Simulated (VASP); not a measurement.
# Ir3C in VASP: a series of runs

Runs on Ir3C. Level: LDA. Tasks: single point.

All numbers are computed with VASP 6.6.1; they aren't measurements. Logs are shortened: lines on timing, memory, paths and dates and some standing lists are left out, and cuts for length are marked.

## Step 1: The cell of the first run

The cell holds a slab with vacuum, 4 atoms: a = 2.695 Å, b = 2.695 Å, c = 21.277 Å, α = 90.00°, β = 90.00°, γ = 120.00°.

## Step 2: Single point, LDA, collinear spin

Contents of INCAR:

```
SYSTEM = Ir3C
  PREC = Accurate
  ENCUT = 520
  EDIFF = 1E-6
  ISMEAR = 0
  SIGMA = 0.1
  LREAL = .FALSE.
  LASPH = .TRUE.
  NELM = 150
  ALGO = Normal
  ISIF = 2
  LWAVE = .FALSE.
  LCHARG = .FALSE.
  ISPIN = 2
  MAGMOM = 0 0 0 2
  LORBIT = 11
  LMAXMIX = 4
  LDIPOL = .TRUE.
  IDIPOL = 3
  DIPOL = 0.5 0.5 0.341
  GGA = CA
  NBANDS = 28
```

Contents of KPOINTS:

```
regular mesh
0
G
  12 12 1
  0 0 0
```

Contents of POSCAR:

```
Ir3C
1.0
    2.6946510889      0.0000000000      0.0000000000
   -1.3473255444      2.3336362973      0.0000000000
    0.0000000000      0.0000000000     21.2769546740
Ir C
3 1
Direct
    0.6666666667      0.3333333333      0.1879968286
    0.3333333333      0.6666666667      0.2885049938
    0.0000000000      0.0000000000      0.3890103072
    0.3333333333     -0.3333333333      0.4985184598
```

Potentials or basis: VASP PAW LDA potentials, release 64 (Ir, C).

Launch:

```
$ cat potpaw_LDA.64/Ir/POTCAR potpaw_LDA.64/C/POTCAR > POTCAR
$ mpirun -np 1 vasp_std > vasp.out
```

OUTCAR:

```text
SYSTEM = Ir3C
   PREC = Accurate
   ENCUT = 520
   EDIFF = 1E-6
   ISMEAR = 0
   LREAL = .FALSE.
   LASPH = .TRUE.
   NELM = 150
   ISIF = 2
   ISPIN = 2
   LORBIT = 11
   GGA = CA

 ion  position               nearest neighbor table
   1  0.667  0.333  0.188-   2 2.64   2 2.64   2 2.64
   2  0.333  0.667  0.289-   3 2.64   3 2.64   3 2.64   1 2.64   1 2.64   1 2.64
   3  0.000  0.000  0.389-   2 2.64   2 2.64   2 2.64
   4  0.333  0.667  0.499-

  LATTYP: Found a hexagonal cell.
 ALAT       =     2.6946510889
 C/A-ratio  =     7.8959961687

  Lattice vectors:

 A1 = (   2.6946510889,   0.0000000000,   0.0000000000)
 A2 = (  -1.3473255444,   2.3336362973,   0.0000000000)
 A3 = (   0.0000000000,   0.0000000000,  21.2769546740)

Analysis of symmetry for initial positions (statically):
=====================================================================
 Subroutine PRICEL returns:
 Original cell was already a primitive cell.

 Routine SETGRP: Setting up the symmetry group for a
 hexagonal supercell.

 Subroutine GETGRP returns: Found  6 space group operations
 (whereof  6 operations were pure point group operations)
 out of a pool of 24 trial point group operations.

The static configuration has the point symmetry C_3v.

Analysis of symmetry for dynamics (positions and initial velocities):
=====================================================================
 Subroutine PRICEL returns:
 Original cell was already a primitive cell.

 Routine SETGRP: Setting up the symmetry group for a
 hexagonal supercell.

 Subroutine GETGRP returns: Found  6 space group operations
 (whereof  6 operations were pure point group operations)
 out of a pool of 24 trial point group operations.

The dynamic configuration has the point symmetry C_3v.

Analysis of structural, dynamic, and magnetic symmetry:
=====================================================================
 Subroutine PRICEL returns:
 Original cell was already a primitive cell.

 Routine SETGRP: Setting up the symmetry group for a
 hexagonal supercell.

 Subroutine GETGRP returns: Found  6 space group operations
 (whereof  6 operations were pure point group operations)
 out of a pool of 24 trial point group operations.

The overall configuration has the point symmetry C_3v.

 Subroutine INISYM returns: Found  6 space group operations
 (whereof  6 operations are pure point group operations),
 and found     1 'primitive' translations

----------------------------------------------------------------------------------------

                                     Primitive cell

  volume of cell :     133.7966

  direct lattice vectors                    reciprocal lattice vectors
     2.694651089  0.000000000  0.000000000     0.371105559  0.214257895  0.000000000
    -1.347325544  2.333636297  0.000000000     0.000000000  0.428515789  0.000000000
     0.000000000  0.000000000 21.276954674     0.000000000  0.000000000  0.046999207

  length of vectors
     2.694651089  2.694651089 21.276954674     0.428515789  0.428515789  0.046999207

  position of ions in fractional coordinates (direct lattice)
     0.666666667  0.333333333  0.187996829
     0.333333333  0.666666667  0.288504994
     0.000000000  0.000000000  0.389010307
     0.333333333  0.666666667  0.498518460

  ion indices of the primitive-cell ions
   primitive index   ion index
                 1           1
                 2           2
                 3           3
                 4           4

----------------------------------------------------------------------------------------

 KPOINTS: regular mesh

Automatic generation of k-mesh.
 Grid dimensions read from file:
 generate k-points for:   12   12    1

 Generating k-lattice:

  Cartesian coordinates                     Fractional coordinates (reciprocal lattice)
     0.030925463  0.017854825  0.000000000     0.083333333 -0.000000000  0.000000000
     0.000000000  0.035709649  0.000000000     0.000000000  0.083333333  0.000000000
     0.000000000  0.000000000  0.046999207     0.000000000  0.000000000  1.000000000

  Length of vectors
     0.035709649  0.035709649  0.046999207

  Shift w.r.t. Gamma in fractional coordinates (k-lattice)
     0.000000000  0.000000000  0.000000000

 Subroutine IBZKPT returns following result:
 ===========================================

 Found     19 irreducible k-points:

 Following reciprocal coordinates:
            Coordinates               Weight
  0.000000  0.000000  0.000000      1.000000
  0.083333 -0.000000  0.000000      6.000000
  0.166667 -0.000000  0.000000      6.000000
  0.250000 -0.000000  0.000000      6.000000
  0.333333 -0.000000  0.000000      6.000000
  0.416667 -0.000000  0.000000      6.000000
[... 11 lines left out ...]
  0.333333  0.250000  0.000000     12.000000
  0.333333  0.333333  0.000000      2.000000
   k-points           NKPTS =     19   k-points in BZ     NKDIM =     19   number of bands    NBANDS=     28
   number of dos      NEDOS =    301   number of ions     NIONS =      4
   total plane-waves  NPLWV =  64000
   dimension x,y,z NGX =    20 NGY =   20 NGZ =  160
   dimension x,y,z NGXF=    40 NGYF=   40 NGZF=  320
   ions per type =               3   1
   NGX,Y,Z   is equivalent  to a cutoff of  12.34, 12.34, 12.50 a.u.
   NGXF,Y,Z  is equivalent  to a cutoff of  24.68, 24.68, 25.00 a.u.
 SYSTEM =  Ir3C
   PREC   = accura    normal or accurate (medium, high low for compatibility)
   ISTART =      0    job   : 0-new  1-cont  2-samecut
   ICHARG =      2    charge: 1-file 2-atom 10-const
   ISPIN  =      2    spin polarized calculation?
   LNONCOLLINEAR =      F non collinear calculations
   LSORBIT =      F    spin-orbit coupling
   LASPH  =      T    aspherical Exc in radial PAW
   ENCUT  =  520.0 eV  38.22 Ry    6.18 a.u.   5.01  5.01 39.56*2*pi/ulx,y,z
   NELM   =    150;   NELMIN=  2; NELMDL= -5     # of ELM steps
   EDIFF  = 0.1E-05   stopping-criterion for ELM
   LREAL  =      F    real-space projection
   EDIFFG = 0.1E-04   stopping-criterion for IOM
   NSW    =      0    number of steps for IOM
   IBRION =     -1    ionic relax: 0-MD 1-quasi-New 2-CG
   NFREE  =      0    steps in history (QN), initial steepest desc. (CG)
   ISIF   =      2    stress and relaxation
   ISYM   =      2    0-nonsym 1-usesym 2-fastsym
   POTIM  = 0.5000    time-step for ionic-motion
   TEBEG  =    0.0;   TEEND  =   0.0 temperature during run
   PSTRESS=    0.0 pullay stress
   NELECT =      31.0000    total number of electrons
   NUPDOWN=      -1.0000    fix difference up-down
   EMIN   =  10.00;   EMAX   =-10.00  energy-range for DOS
   EFERMI =   0.00;   METHOD = LEGACY
   ISMEAR =     0;   SIGMA  =   0.10  broadening in eV -4-tet -1-fermi 0-gaus
   EFERMI_NEDOS =   21; number of points for ismear=-14 and -15
   IALGO  =     38    algorithm
   IMIX   =      4    mixing-type and parameters
     AMIX     =   0.40;   BMIX     =  1.00
     AMIX_MAG =   1.60;   BMIX_MAG =  1.00
  volume/ion in A,a.u.               =      33.45       225.73
  Fermi-wavevector in a.u.,A,eV,Ry     =   1.005496  1.900112 13.755791  1.011022
  Thomas-Fermi vector in A             =   2.138179
   LORBIT       =     11    0 simple, 1 ext, 2 COOP (PROOUT), +10 PAW based schemes
   GGA     = CA    functional components
   LHFCALC =     F    Hartree Fock is set to
   AEXX    =    0.0000 exact exchange contribution
   IVDW    =     0    specifies the selected vdW correction
   LEPSILON=     F    determine dielectric tensor
   LRPA    =     F    only Hartree local field effects (RPA)
 spin polarized calculation
 Gauss-broadening in eV      SIGMA  =   0.10
  energy-cutoff  :      520.00
  volume of cell :      133.80
 maximum number of plane-waves:      3675
 NGX is ok and might be reduce to    20

 dipolmoment           0.000000      0.000000     -0.035209 electrons x Angstroem

 number of electron      30.9999999 magnetization      -0.0006684

 number of electron      30.9999999 magnetization       0.0005814

 dipolmoment           0.000000      0.000000      0.021935 electrons x Angstroem

 Free energy of the ion-electron system (eV)
  ---------------------------------------------------
  ext. energy  EPLUGINS =         0.00000000
  ---------------------------------------------------
  free energy    TOTEN  =       -33.61143325 eV

  energy without entropy =      -33.58809461  energy(sigma->0) =      -33.59976393

 E-fermi :  -0.1514     XC(G=0):  -6.2506

 val. band max:       -0.2003432593   @ k =   0.0833  -0.0000   0.0000
 cond. band min:      -0.1362517186   @ k =   0.2500   0.0833   0.0000
 fundamental gap:      0.0640915407
 Fermi energy:        -0.1514453541

 spin component 1

 k-point     1 :       0.0000    0.0000    0.0000
  band No.  band energies     occupation
      1     -11.4503      1.00000
      2     -10.4728      1.00000
      3      -8.4152      1.00000
      4      -8.2871      1.00000
      5      -4.2882      1.00000
      6      -4.2882      1.00000
[... 19 lines left out ...]
     26       6.9425      0.00000
     27       8.5127      0.00000

 k-point     2 :       0.0833   -0.0000    0.0000
  band No.  band energies     occupation
      1     -11.2698      1.00000
      2     -10.2339      1.00000
      3      -8.1491      1.00000
      4      -8.0247      1.00000
      5      -4.6387      1.00000
      6      -4.2528      1.00000
[... 499 lines left out ...]
     26      10.1079      0.00000
     27      11.5254      0.00000

 k-point    19 :       0.3333    0.3333    0.0000
  band No.  band energies     occupation
      1      -7.3112      1.00000
      2      -6.4342      1.00000
      3      -6.3971      1.00000
      4      -6.3487      1.00000
      5      -5.5816      1.00000
      6      -5.5230      1.00000
[... 19 lines left out ...]
     26      10.5334      0.00000
     27      10.5706      0.00000
 Fermi energy:        -0.1514453541

 spin component 2

 k-point     1 :       0.0000    0.0000    0.0000
  band No.  band energies     occupation
      1     -11.4504      1.00000
      2     -10.4728      1.00000
      3      -8.4152      1.00000
      4      -8.2870      1.00000
      5      -4.2882      1.00000
      6      -4.2882      1.00000
[... 19 lines left out ...]
     26       6.9457      0.00000
     27       8.5217      0.00000

 k-point     2 :       0.0833   -0.0000    0.0000
  band No.  band energies     occupation
      1     -11.2700      1.00000
      2     -10.2339      1.00000
      3      -8.1490      1.00000
      4      -8.0247      1.00000
      5      -4.6387      1.00000
      6      -4.2528      1.00000
[... 499 lines left out ...]
     26      10.1081      0.00000
     27      11.5261      0.00000

 k-point    19 :       0.3333    0.3333    0.0000
  band No.  band energies     occupation
      1      -7.3114      1.00000
      2      -6.4341      1.00000
      3      -6.3970      1.00000
      4      -6.3487      1.00000
      5      -5.5815      1.00000
      6      -5.5229      1.00000
[... 19 lines left out ...]
     26      10.5335      0.00000
     27      10.5707      0.00000
 [bands above 27 left out]

------------------------ aborting loop because EDIFF is reached ----------------------------------------

 vacuum level on the upper side and lower side of the slab       (xc-potential included)         0.299        -0.317

  FORCE on cell =-STRESS in cart. coord.  units (eV):
  Direction    XX          YY          ZZ          XY          YZ          ZX
  --------------------------------------------------------------------------------------
  -------------------------------------------------------------------------------------
  Total       -4.8622087     -4.8622087     -4.1303320     -0.0000000      0.0000000     -0.0000000
  in kB      -58.2235924    -58.2235924    -49.4595734     -0.0000000      0.0000000     -0.0000000
  external PRESSURE =     -55.3022528 kB  Pullay stress =       0.0000000 kB

 VOLUME and BASIS-vectors are now :
 -----------------------------------------------------------------------------
  energy-cutoff  :      520.00
  volume of cell :      133.80
      direct lattice vectors                 reciprocal lattice vectors
     2.694651089  0.000000000  0.000000000     0.371105559  0.214257895  0.000000000
    -1.347325544  2.333636297  0.000000000     0.000000000  0.428515789  0.000000000
     0.000000000  0.000000000 21.276954674     0.000000000  0.000000000  0.046999207

 POSITION                                       TOTAL-FORCE (eV/Angst)
 -----------------------------------------------------------------------------------
      1.34733      0.77788      4.00000         0.000000      0.000000     -0.269873
     -0.00000      1.55576      6.13851         0.000000      0.000000      0.071295
      0.00000      0.00000      8.27695         0.000000      0.000000      2.393090
     -0.00000      1.55576     10.60695        -0.000000     -0.000000     -2.194512
 -----------------------------------------------------------------------------------
    total drift:                                0.000000      0.000000     -0.000629

  FREE ENERGIE OF THE ION-ELECTRON SYSTEM (eV)
  ---------------------------------------------------
  free  energy   TOTEN  =       -33.6114332548 eV

  energy  without entropy=      -33.5880946142  energy(sigma->0) =      -33.59976393

 vacuum level on the upper side and lower side of the slab         6.225         5.593

 total charge

# of ion       s       p       d       tot
------------------------------------------
    1        0.690   0.620   6.969   8.279
    2        0.696   0.797   7.038   8.531
    3        0.662   0.654   6.981   8.297
    4        1.051   0.878   0.000   1.929
--------------------------------------------------
tot          3.100   2.949  20.988  27.037

 magnetization (x)

# of ion       s       p       d       tot
------------------------------------------
    1        0.000   0.000   0.000   0.000
    2        0.000   0.000   0.000   0.000
    3        0.000   0.000  -0.000   0.000
    4       -0.000  -0.000   0.000  -0.000
--------------------------------------------------
tot         -0.000  -0.000   0.000  -0.000
```

Run time: 2.2 min. Hardware: 1 thread of Intel Xeon 6975P-C (Granite Rapids), shared host; peak memory 0.28 GiB.

What came out:

```
Free energy                                           : -33.6114 eV
Largest force                                         : 2.393 eV/Å
Net moment                                            : 0.00 μB per cell
Valence electrons inside the program's atomic spheres : Ir 8.28, 8.53, 8.30; C 1.93
```

Forces on the atoms (eV/Å):
```
Ir   0.000  0.000 -0.270
Ir   0.000  0.000  0.071
Ir   0.000  0.000  2.393
C    0.000  0.000 -2.195
```

Levels at points of the mesh, in eV from the Fermi level:
Spin up:
```
           k point  band 12  band 13  band 14  band 15  band 16  band 17  band 18  band 19
(0.00, 0.00, 0.00)    -3.11    -2.47    -1.25    -1.25    -0.47    -0.47    -0.34     0.71
(0.50, 0.00, 0.00)    -1.41     0.15     0.46     0.64     0.88     1.49     1.65     2.30
```
Spin down:
```
           k point  band 12  band 13  band 14  band 15  band 16  band 17  band 18  band 19
(0.00, 0.00, 0.00)    -3.11    -2.47    -1.25    -1.25    -0.47    -0.47    -0.34     0.71
(0.50, 0.00, 0.00)    -1.41     0.15     0.46     0.64     0.88     1.49     1.65     2.30
```

Caveat: spin-orbit coupling is left out, which moves the levels of the heavy elements.

(Continued in part 2 of 3.)
